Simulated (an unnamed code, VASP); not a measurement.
One calculation of Al, two programs

```xyz
33
Lattice="8.1000 0.0000 0.0000 0.0000 8.1000 0.0000 0.0000 0.0000 8.1000" Properties=species:S:1:pos:R:3 pbc="T T T"
Al    4.0805   -0.0165   -0.0166
Al    6.0546    1.9789   -0.0169
Al    6.0546   -0.0167    1.9789
Al   -0.0468   -0.0167   -0.0168
Al    2.0297    1.8963    0.0183
Al    4.1539    4.0531    0.0188
Al    6.0548    6.1069   -0.0167
Al    2.0297    0.0179    1.8964
Al    4.0429    2.0402    2.0403
Al    6.0988    4.0530    1.8947
Al    4.1538    0.0184    4.0532
Al    6.0988    1.8948    4.0531
Al    6.0548   -0.0165    6.1069
Al   -0.1302    4.0530    0.0183
Al    2.0298    6.1814    0.0187
Al   -0.0170    2.0065    2.0066
Al    1.9895    4.0213    1.6398
Al    4.0150    6.0379    2.0699
Al   -0.1302    0.0179    4.0532
Al    1.9895    1.6387    4.0210
Al    4.6085    4.0217    4.0214
Al    6.0993    6.1831    4.0532
Al    2.0298    0.0183    6.1812
Al    4.0146    2.0702    6.0376
Al    6.0993    4.0531    6.1830
Al    0.0091    6.0734    2.0326
Al   -0.3673    4.0215    4.0212
Al    1.9896    6.6094    4.0212
Al    0.0095    2.0328    6.0731
Al    1.9896    4.0215    6.6107
Al    3.9853    6.0081    6.0082
Al    0.0386    6.0456    6.0457
Al    2.1574    4.1529    4.1544
```

Alike in both runs: functional PBE; k mesh 3 × 3 × 3; occupations fermi-dirac, width 0.1 eV; no spin polarisation.

The unnamed code relaxed the structure, and its values are those at the end. VASP's run is a single point on that final structure, the one shown.

```csv
,VASP,unnamed code
version,VASP 6.6.1,unnamed code
potentials or method,"VASP PAW PBE potentials, release 64 (Al)","scalar-relativistic, plane waves, PAW"
plane-wave cutoff (eV),520,420
valence electrons in the cell,99,99
```

|  | VASP | unnamed code | unnamed code less VASP |
| --- | --- | --- | --- |
| rms of the force components (eV/Å) | 0.006 | 0.006 | +0.0002 |

With one functional, cell and mesh, what is left measures potentials, basis and numerics.

How long it took:

- unnamed code: 54 s of wall time on 4 threads of an Intel Xeon 6975P-C (Granite Rapids), started by `dft run input.yaml --threads 4 --pin off --max-ram 10240MiB --backend cpu --events-out ev --progress --plain --runs-dir out`.

Each run was timed once on a host shared with other jobs, which can slow it. The unnamed code's time covers its whole relaxation, of 9 steps. The unnamed code was a development build. These times show the scale of the cost.
